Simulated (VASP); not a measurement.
# Ba (Im-3m) in VASP: a series of runs

Runs on Ba. Level: PBE. Tasks: single point, relaxation of volume and atoms at fixed shape.

All numbers are computed with VASP 6.6.1; they aren't measurements. Logs are shortened: lines on timing, memory, paths and dates and some standing lists are left out, and cuts for length are marked.

## (1) The cell of the first run

It takes space group Im-3m (No. 229, cubic). Conventional cell: a = 5.037 Å, b = 5.037 Å, c = 5.037 Å, α = 90.00°, β = 90.00°, γ = 90.00°. Within 5.7 Å of Ba (site symmetry m-3m) lie 14 Ba at 4.36 to 5.04 Å.

## (2) Single point, PBE

File INCAR:

```
PREC = Accurate ; ENCUT = 520
EDIFF = 1E-6 ; ISMEAR = -1
SIGMA = 0.05 ; LREAL = False
LASPH = True ; NELM = 100
ALGO = Normal ; ISIF = 2
LWAVE = False ; LCHARG = True
GGA = PE ; LELF = True
LVHAR = True ; NBANDS = 11
```

File KPOINTS:

```
regular mesh
0
Gamma
  6 6 6
```

File POSCAR:

```
Ba
1.0
   -2.5184576172      2.5184576172      2.5184576172
    2.5184576172     -2.5184576172      2.5184576172
    2.5184576172      2.5184576172     -2.5184576172
Ba
1
Direct
    0.0000000000      0.0000000000      0.0000000000
```

Potentials or basis: VASP PAW PBE potentials, release 64 (Ba_sv).

Command:

```bash
> cat potpaw_PBE.64/Ba_sv/POTCAR > POTCAR
> mpirun -np 1 vasp_std > vasp.out
```

OUTCAR:

```text
PREC = Accurate
   ENCUT = 520
   EDIFF = 1E-6
   ISMEAR = -1
   LREAL = False
   LASPH = True
   NELM = 100
   ISIF = 2
   GGA = PE

 ion  position               nearest neighbor table
   1  0.000  0.000  0.000-

  LATTYP: Found a body centered cubic cell.
 ALAT       =     5.0369152344

  Lattice vectors:

 A1 = (  -2.5184576172,   2.5184576172,   2.5184576172)
 A2 = (   2.5184576172,  -2.5184576172,   2.5184576172)
 A3 = (   2.5184576172,   2.5184576172,  -2.5184576172)

Analysis of symmetry for initial positions (statically):
=====================================================================
 Subroutine PRICEL returns:
 Original cell was already a primitive cell.

 Routine SETGRP: Setting up the symmetry group for a
 body centered cubic supercell.

 Subroutine GETGRP returns: Found 48 space group operations
 (whereof 48 operations were pure point group operations)
 out of a pool of 48 trial point group operations.

The static configuration has the point symmetry O_h .

Analysis of symmetry for dynamics (positions and initial velocities):
=====================================================================
 Subroutine PRICEL returns:
 Original cell was already a primitive cell.

 Routine SETGRP: Setting up the symmetry group for a
 body centered cubic supercell.

 Subroutine GETGRP returns: Found 48 space group operations
 (whereof 48 operations were pure point group operations)
 out of a pool of 48 trial point group operations.

The dynamic configuration has the point symmetry O_h .

 Subroutine INISYM returns: Found 48 space group operations
 (whereof 48 operations are pure point group operations),
 and found     1 'primitive' translations

----------------------------------------------------------------------------------------

                                     Primitive cell

  volume of cell :      63.8946

  direct lattice vectors                    reciprocal lattice vectors
    -2.518457617  2.518457617  2.518457617     0.000000000  0.198534213  0.198534213
     2.518457617 -2.518457617  2.518457617     0.198534213  0.000000000  0.198534213
     2.518457617  2.518457617 -2.518457617     0.198534213  0.198534213  0.000000000

  length of vectors
     4.362096550  4.362096550  4.362096550     0.280769776  0.280769776  0.280769776

  position of ions in fractional coordinates (direct lattice)
     0.000000000  0.000000000  0.000000000

  ion indices of the primitive-cell ions
   primitive index   ion index
                 1           1

----------------------------------------------------------------------------------------

 KPOINTS: regular mesh

Automatic generation of k-mesh.
 Grid dimensions read from file:
 generate k-points for:    6    6    6

 Generating k-lattice:

  Cartesian coordinates                     Fractional coordinates (reciprocal lattice)
     0.000000000  0.033089035  0.033089035     0.166666667  0.000000000  0.000000000
     0.033089035  0.000000000  0.033089035     0.000000000  0.166666667  0.000000000
     0.033089035  0.033089035  0.000000000     0.000000000  0.000000000  0.166666667

  Length of vectors
     0.046794963  0.046794963  0.046794963

  Shift w.r.t. Gamma in fractional coordinates (k-lattice)
     0.000000000  0.000000000  0.000000000

 Subroutine IBZKPT returns following result:
 ===========================================

 Found     16 irreducible k-points:

 Following reciprocal coordinates:
            Coordinates               Weight
  0.000000  0.000000  0.000000      1.000000
  0.166667  0.000000  0.000000     12.000000
  0.333333  0.000000  0.000000     12.000000
  0.500000  0.000000  0.000000      6.000000
  0.166667  0.166667  0.000000     24.000000
  0.333333  0.166667 -0.000000     48.000000
[... 8 lines left out ...]
  0.500000  0.500000  0.333333     12.000000
  0.500000  0.500000  0.500000      1.000000
   k-points           NKPTS =     16   k-points in BZ     NKDIM =     16   number of bands    NBANDS=     11
   number of dos      NEDOS =    301   number of ions     NIONS =      1
   total plane-waves  NPLWV =  32768
   dimension x,y,z NGX =    32 NGY =   32 NGZ =   32
   dimension x,y,z NGXF=    64 NGYF=   64 NGZF=   64
   ions per type =               1
   NGX,Y,Z   is equivalent  to a cutoff of  12.20, 12.20, 12.20 a.u.
   NGXF,Y,Z  is equivalent  to a cutoff of  24.39, 24.39, 24.39 a.u.
 SYSTEM =  unknown system
   PREC   = accura    normal or accurate (medium, high low for compatibility)
   ISTART =      0    job   : 0-new  1-cont  2-samecut
   ICHARG =      2    charge: 1-file 2-atom 10-const
   ISPIN  =      1    spin polarized calculation?
   LNONCOLLINEAR =      F non collinear calculations
   LSORBIT =      F    spin-orbit coupling
   LASPH  =      T    aspherical Exc in radial PAW
   ENCUT  =  520.0 eV  38.22 Ry    6.18 a.u.   8.11  8.11  8.11*2*pi/ulx,y,z
   NELM   =    100;   NELMIN=  2; NELMDL= -5     # of ELM steps
   EDIFF  = 0.1E-05   stopping-criterion for ELM
   LREAL  =      F    real-space projection
   EDIFFG = 0.1E-04   stopping-criterion for IOM
   NSW    =      0    number of steps for IOM
   IBRION =     -1    ionic relax: 0-MD 1-quasi-New 2-CG
   NFREE  =      0    steps in history (QN), initial steepest desc. (CG)
   ISIF   =      2    stress and relaxation
   ISYM   =      2    0-nonsym 1-usesym 2-fastsym
   POTIM  = 0.5000    time-step for ionic-motion
   TEBEG  =    0.0;   TEEND  =   0.0 temperature during run
   PSTRESS=    0.0 pullay stress
   NELECT =      10.0000    total number of electrons
   NUPDOWN=      -1.0000    fix difference up-down
   EMIN   =  10.00;   EMAX   =-10.00  energy-range for DOS
   EFERMI =   0.00;   METHOD = LEGACY
   ISMEAR =    -1;   SIGMA  =   0.05  broadening in eV -4-tet -1-fermi 0-gaus
   EFERMI_NEDOS =   21; number of points for ismear=-14 and -15
   IALGO  =     38    algorithm
   IMIX   =      4    mixing-type and parameters
     AMIX     =   0.40;   BMIX     =  1.00
     AMIX_MAG =   1.60;   BMIX_MAG =  1.00
  volume/ion in A,a.u.               =      63.89       431.18
  Fermi-wavevector in a.u.,A,eV,Ry     =   0.882240  1.667192 10.590065  0.778348
  Thomas-Fermi vector in A             =   2.002845
   LORBIT       =      0    0 simple, 1 ext, 2 COOP (PROOUT), +10 PAW based schemes
   GGA     = PE    functional components
   LHFCALC =     F    Hartree Fock is set to
   AEXX    =    0.0000 exact exchange contribution
   IVDW    =     0    specifies the selected vdW correction
   LEPSILON=     F    determine dielectric tensor
   LRPA    =     F    only Hartree local field effects (RPA)
 non-spin polarized calculation
  energy-cutoff  :      520.00
  volume of cell :       63.89
 maximum number of plane-waves:      1734
   NGX = 17   NGY = 17   NGZ = 17

 number of electron      10.0000001 magnetization

 Free energy of the ion-electron system (eV)
  ---------------------------------------------------
  ext. energy  EPLUGINS =         0.00000000
  ---------------------------------------------------
  free energy    TOTEN  =        -1.90694363 eV

  energy without entropy =       -1.89349950  energy(sigma->0) =       -1.90022156

 E-fermi :   1.6282     XC(G=0):  -7.3648

 val. band max:        1.5185381785   @ k =  -0.3333   0.5000   0.1667
 cond. band min:       1.6498219259   @ k =   0.3333   0.1667   0.1667
 fundamental gap:      0.1312837474
 Fermi energy:         1.6281519455

 k-point     1 :       0.0000    0.0000    0.0000
  band No.  band energies     occupation
      1     -27.3135      2.00000
      2     -12.2703      2.00000
      3     -12.2703      2.00000
      4     -12.2703      2.00000
      5      -1.1435      2.00000
      6       3.4144      0.00000
      7       3.4144      0.00000
      8       3.4144      0.00000
      9       4.7939      0.00000
     10       4.7939      0.00000
     11       8.4937      0.00000

 k-point     2 :       0.1667    0.0000    0.0000
  band No.  band energies     occupation
      1     -27.3034      2.00000
      2     -12.3862      2.00000
      3     -12.3064      2.00000
      4     -12.2710      2.00000
      5      -0.6562      2.00000
      6       3.0548      0.00000
      7       3.1121      0.00000
      8       3.9286      0.00000
      9       4.4659      0.00000
     10       4.7888      0.00000
     11       8.9270      0.00000

 k-point     3 :       0.3333    0.0000    0.0000
  band No.  band energies     occupation
      1     -27.2830      2.00000
      2     -12.6052      2.00000
      3     -12.3771      2.00000
      4     -12.2724      2.00000
      5       0.3563      2.00000
      6       2.5125      0.00000
      7       2.5498      0.00000
      8       4.7284      0.00000
      9       5.0059      0.00000
     10       5.3535      0.00000
     11       8.1134      0.00000

 k-point     4 :       0.5000    0.0000    0.0000
  band No.  band energies     occupation
      1     -27.2728      2.00000
      2     -12.7091      2.00000
      3     -12.4117      2.00000
      4     -12.2732      2.00000
      5       0.7175      2.00000
      6       2.2929      0.00000
      7       2.8064      0.00000
      8       4.7588      0.00000
      9       5.3313      0.00000
     10       6.7450      0.00000
     11       7.2015      0.00000

 k-point     5 :       0.1667    0.1667    0.0000
  band No.  band energies     occupation
      1     -27.2881      2.00000
      2     -12.5349      2.00000
      3     -12.3534      2.00000
      4     -12.2969      2.00000
      5       0.1570      2.00000
      6       2.5174      0.00000
      7       2.6894      0.00000
      8       4.3258      0.00000
      9       4.9562      0.00000
     10       5.1652      0.00000
     11       8.7733      0.00000
[... 99 lines left out ...]
 k-point    13 :      -0.3333    0.5000    0.1667
  band No.  band energies     occupation
      1     -27.2615      2.00000
      2     -12.6218      2.00000
      3     -12.5229      2.00000
      4     -12.3813      2.00000
      5       1.5185      1.79911
      6       1.7792      0.09292
      7       2.7047      0.00000
      8       4.3287      0.00000
      9       4.9999      0.00000
     10       6.7416      0.00000
     11       7.4928      0.00000

 k-point    14 :      -0.3333    0.3333    0.3333
  band No.  band energies     occupation
      1     -27.2584      2.00000
      2     -12.5605      2.00000
      3     -12.4968      2.00000
      4     -12.4968      2.00000
      5       1.2915      1.99762
      6       1.6513      0.77236
      7       3.9635      0.00000
      8       3.9635      0.00000
      9       4.7347      0.00000
     10       5.2478      0.00000
     11       9.3529      0.00000

 k-point    15 :       0.5000    0.5000    0.3333
  band No.  band energies     occupation
      1     -27.2501      2.00000
      2     -12.6095      2.00000
      3     -12.5355      2.00000
      4     -12.5029      2.00000
      5       1.3167      1.99606
      6       1.3976      1.98031
      7       3.9856      0.00000
      8       4.1788      0.00000
      9       5.9475      0.00000
     10       6.3737      0.00000
     11       7.2881      0.00000

 k-point    16 :       0.5000    0.5000    0.5000
  band No.  band energies     occupation
      1     -27.2425      2.00000
      2     -12.5754      2.00000
      3     -12.5754      2.00000
      4     -12.5754      2.00000
      5       1.0729      1.99997
      6       1.0729      1.99997
      7       5.8909      0.00000
      8       5.8909      0.00000
      9       5.8909      0.00000
     10       6.2635      0.00000
     11       6.2635      0.00000

------------------------ aborting loop because EDIFF is reached ----------------------------------------

  FORCE on cell =-STRESS in cart. coord.  units (eV):
  Direction    XX          YY          ZZ          XY          YZ          ZX
  --------------------------------------------------------------------------------------
  -------------------------------------------------------------------------------------
  Total        0.0264662      0.0264662      0.0264662      0.0000000      0.0000000     -0.0000000
  in kB        0.6636486      0.6636486      0.6636486      0.0000000      0.0000000     -0.0000000
  external PRESSURE =       0.6636486 kB  Pullay stress =       0.0000000 kB

 VOLUME and BASIS-vectors are now :
 -----------------------------------------------------------------------------
  energy-cutoff  :      520.00
  volume of cell :       63.89
      direct lattice vectors                 reciprocal lattice vectors
    -2.518457617  2.518457617  2.518457617     0.000000000  0.198534213  0.198534213
     2.518457617 -2.518457617  2.518457617     0.198534213  0.000000000  0.198534213
     2.518457617  2.518457617 -2.518457617     0.198534213  0.198534213  0.000000000

 POSITION                                       TOTAL-FORCE (eV/Angst)
 -----------------------------------------------------------------------------------
      0.00000      0.00000      0.00000         0.000000      0.000000     -0.000000
 -----------------------------------------------------------------------------------
    total drift:                                0.000000      0.000000      0.000000

  FREE ENERGIE OF THE ION-ELECTRON SYSTEM (eV)
  ---------------------------------------------------
  free  energy   TOTEN  =        -1.9069436270 eV

  energy  without entropy=       -1.8934994981  energy(sigma->0) =       -1.90022156
```

It took 7.6 s on 1 thread of Intel Xeon 8481C, shared host; peak memory 0.17 GiB.

What came out:

| Item | Value |
| --- | --- |
| Free energy | -1.9069 eV |
| Pressure | 0.1 GPa |
| Band gap on the k mesh | zero (bands 5 and 6 overlap by 0.63 eV) |

Levels at points of the mesh, in eV from the Fermi level:
| k point | band 3 | band 4 | band 5 | band 6 | band 7 | band 8 |
| --- | --- | --- | --- | --- | --- | --- |
| (0.00, 0.00, 0.00) | -13.90 | -13.90 | -2.77 | 1.79 | 1.79 | 1.79 |
| (0.50, 0.00, 0.00) | -14.04 | -13.90 | -0.91 | 0.66 | 1.18 | 3.13 |
| (0.50, 0.50, 0.50) | -14.20 | -14.20 | -0.56 | -0.56 | 4.26 | 4.26 |

Caveat: spin-orbit coupling is left out, which moves the levels of the heavy elements.

[end of part 1 of 2]

The gap in the log of VASP goes by the Fermi energy; the results here count the filled bands.